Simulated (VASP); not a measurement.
Wanted: the native input for a VASP 6.6.1 run.

| Quantity | Value |
| --- | --- |
| Task | single point |
| Functional | PBE |
| Potentials or basis | VASP PAW PBE potentials, release 64 (Ti_sv, Ge_d, Mo_sv) |
| Cutoff | 410 eV |
| k mesh | 10 × 10 × 10 |
| Occupations | gaussian, width 0.1 eV |
| Spin | no spin polarisation |
| Dipole correction | no |
| k mesh for the DOS | 15 × 15 × 15 |
| Occupations for the DOS | tetrahedron |
| Further INCAR settings | ALGO = Normal; EDIFF = 1e-06; NBANDS = 71 |

Ti2Ge6Mo:

```xyz
9
Lattice="0.0000 4.2424 7.1423 2.3717 0.0000 7.1423 2.3717 4.2424 0.0000" Properties=species:S:1:pos:R:3 pbc="T T T"
Ti    2.3717    4.2424    9.5662
Ti    2.3717    4.2424    4.7183
Ge    2.3717    2.8653    2.3453
Ge    2.3717    2.8668    7.1423
Ge    2.3717    2.8653   11.9392
Ge    2.3717    5.6194    2.3453
Ge    2.3717    5.6180    7.1423
Ge    2.3717    5.6194   11.9392
Mo    0.0000    0.0000    0.0000
```

One way to write it, as run:

POSCAR

```
Ti2Ge6Mo
1.0
    0.0000000000      4.2423831000      7.1422552000
    2.3717241000      0.0000000000      7.1422552000
    2.3717241000      4.2423831000      0.0000000000
Ti Ge Mo
2 6 1
Direct
    0.6696910000      0.6696910000      0.3303090000
    0.3303090000      0.3303090000      0.6696910000
    0.0018880000      0.3264800000      0.6735200000
    0.3378750000      0.6621250000      0.3378750000
    0.6735200000      0.9981120000      0.0018880000
    0.3264800000      0.0018880000      0.9981120000
    0.6621250000      0.3378750000      0.6621250000
    0.9981120000      0.6735200000      0.3264800000
    0.0000000000      0.0000000000      0.0000000000
```

INCAR.step1

```
  PREC = Accurate
  ENCUT = 410
  EDIFF = 1E-6
  ISMEAR = 0
  SIGMA = 0.1
  LREAL = False
  LASPH = True
  NELM = 120
  ALGO = Normal
  ISIF = 2
  LWAVE = False
  LCHARG = True
  LMAXMIX = 4
  GGA = PE
  NBANDS = 71
  GGA_COMPAT = False
  NEDOS = 2001
  LORBIT = 11
  KPAR = 4
```

KPOINTS.step1

```
regular mesh
0
Gamma
  10 10 10
```

INCAR.step2

```
  PREC = Accurate
  ENCUT = 410
  EDIFF = 1E-6
  ISMEAR = -5
  SIGMA = 0.1
  LREAL = False
  LASPH = True
  NELM = 120
  ALGO = Normal
  ISIF = 2
  LWAVE = False
  LCHARG = False
  LMAXMIX = 4
  GGA = PE
  LORBIT = 11
  NBANDS = 71
  NEDOS = 1001
  ICHARG = 11
  GGA_COMPAT = False
  KPAR = 4
```

KPOINTS.step2

```
regular mesh
0
Gamma
  15 15 15
```

Potentials or basis: VASP PAW PBE potentials, release 64 (Ti_sv, Ge_d, Mo_sv).

Command:

```bash
$ cat potpaw_PBE.64/Ti_sv/POTCAR potpaw_PBE.64/Ge_d/POTCAR potpaw_PBE.64/Mo_sv/POTCAR > POTCAR
$ cp INCAR.step1 INCAR
$ cp KPOINTS.step1 KPOINTS
$ mpirun -np 4 vasp_std > vasp.out
$ cp INCAR.step2 INCAR
$ cp KPOINTS.step2 KPOINTS
$ mpirun -np 4 vasp_std > vasp.out
```

It gave:

```json
{"Valence electrons inside the program's atomic spheres": "Ti 10.24; Ge 12.37, 12.36 (each value once); Mo 12.38"}
```

Run time: 34 min on 4 MPI ranks on Oxide Virtual Turin-like Processor, with other jobs on the host, peak memory 2.4 GiB a rank.
